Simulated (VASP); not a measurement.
The system is GaN.

```
Ga N
1.0
     0.00000    2.25350    2.25350
     2.25350    0.00000    2.25350
     2.25350    2.25350    0.00000
Ga N
1 1
Cartesian
  0.0000 0.0000 0.0000
  1.1268 1.1268 1.1268
```

Base run:

```yaml
Program: VASP 6.6.1
Functional: PBE0
Potentials_or_basis: VASP PAW PBE potentials, release 64 (Ga_d, N)
Cutoff: 520 eV
k_mesh: 8 × 8 × 8
Occupations: fermi-dirac, width 0.05 eV
Spin: no spin polarisation
```

Its results: band gap on the k mesh 3.67 eV; pressure -1.4 GPa.

Question: The run is repeated on the same cell with these changes: functional from PBE0 to HSE06; further incar settings from ALGO = Normal; EDIFF = 1e-06; NBANDS = 16 to ALGO = Normal; EDIFF = 1e-07; NBANDS = 16. What comes out?

Answer: Band gap on the k mesh 2.97 eV; pressure -1.3 GPa.

Caveats: the PAW data sets were made with another functional, which shifts forces and pressure a little.

Wall times with 2 atoms in the input: PBE0 single point, 32 min; HSE06 single point, 34 min. They ran on 2 MPI ranks of Intel Xeon 6975P-C (Granite Rapids). The times give a sense of scale, and aren't a controlled comparison. The hosts were shared, so the times are rough.
